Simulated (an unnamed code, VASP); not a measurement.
## Two plane-wave programs on Re

Contents of INCAR:

```
PREC = Accurate
ENCUT = 600
EDIFF = 1E-6
ISMEAR = -1
SIGMA = 0.03
LREAL = False
LASPH = True
NELM = 120
ALGO = Normal
ISIF = 2
LWAVE = False
LCHARG = True
LELF = True
LVHAR = True
NBANDS = 14
GGA_COMPAT = False
```

Contents of KPOINTS:

```
regular mesh
0
Gamma
  13 13 7
```

Contents of POSCAR:

```
Re
1.0
    2.7391880258      0.0000000000      0.0000000000
   -1.3695940129      2.3722064161      0.0000000000
    0.0000000000      0.0000000000      4.4118668232
Re
2
Direct
    0.3333333333      0.6666666667      0.2500000000
    0.6666666667      0.3333333333      0.7500000000
```

Input for the unnamed code:

```yaml
crystal:
  lattice:
    - [2.7391880258, 0.0, 0.0]
    - [-1.3695940129, 2.3722064161, 0.0]
    - [0.0, 0.0, 4.4118668232]
  atoms:
    - { symbol: Re, position: [0.3333333333, 0.6666666667, 0.25] }
    - { symbol: Re, position: [0.6666666667, 0.3333333333, 0.75] }
hamiltonian:
  xc: lda
  pseudopotentials:
    kind: paw
    paw:
      Re: "pseudopotentials/Re.paw"
basis:
  ecutwfc: 420
  fft_grid_basis: typed
kpoints:
  mp_grid: { grid: [13, 13, 7], shift: [0, 0, 0] }
magnetization:
  spin_polarized: false
scf:
  occupations: { method: fermi_dirac, width: 0.03 }
  lower_state_search: "off"
output:
  stress: true
```

Alike in both runs: task single point; functional LDA; k mesh 13 × 13 × 7; occupations fermi-dirac, width 0.03 eV; no spin polarisation.

```csv
,VASP,unnamed code
version,VASP 6.6.1,unnamed code
potentials or method,"VASP PAW LDA potentials, release 64 (Re), cutoff 600 eV","plane waves (420 eV) with PAW, scalar-relativistic"
valence electrons in the cell,14,30
```

VASP gave:

```
pressure (GPa)                                                : 1.4
traceless stress, the component that is largest in VASP (GPa) : -0.19
```

**Question.** Which values does the unnamed code return?

**Answer.** Pressure (GPa): -0.3; traceless stress, the component that is largest in VASP (GPa): -0.12.

LDA's correlation is that of Perdew and Zunger in VASP and of Perdew and Wang (1992) in the unnamed code. VASP's potentials hold 14 valence electrons a cell and the unnamed code's 30, so a difference there can come from the potentials and not from the codes.

Spin-orbit coupling is off throughout.

Time and hardware:

|  | unnamed code | VASP |
| --- | --- | --- |
| wall time | 0.7 s | not given |
| run on | 2 threads | 1 core |
| processor | Intel Xeon 6975P-C (Granite Rapids) | Intel Xeon 6975P-C |
| launch command | `dft run input.yaml --threads 2 --pin off --max-ram 5120MiB --backend cpu --events-out ev --progress --plain --runs-dir out` | `mpirun -np 1 vasp_std > vasp.out` |

Each time is that of a single run on a shared host, so it is rough. A run may also have computed things that aren't shown. The unnamed code was a development build.
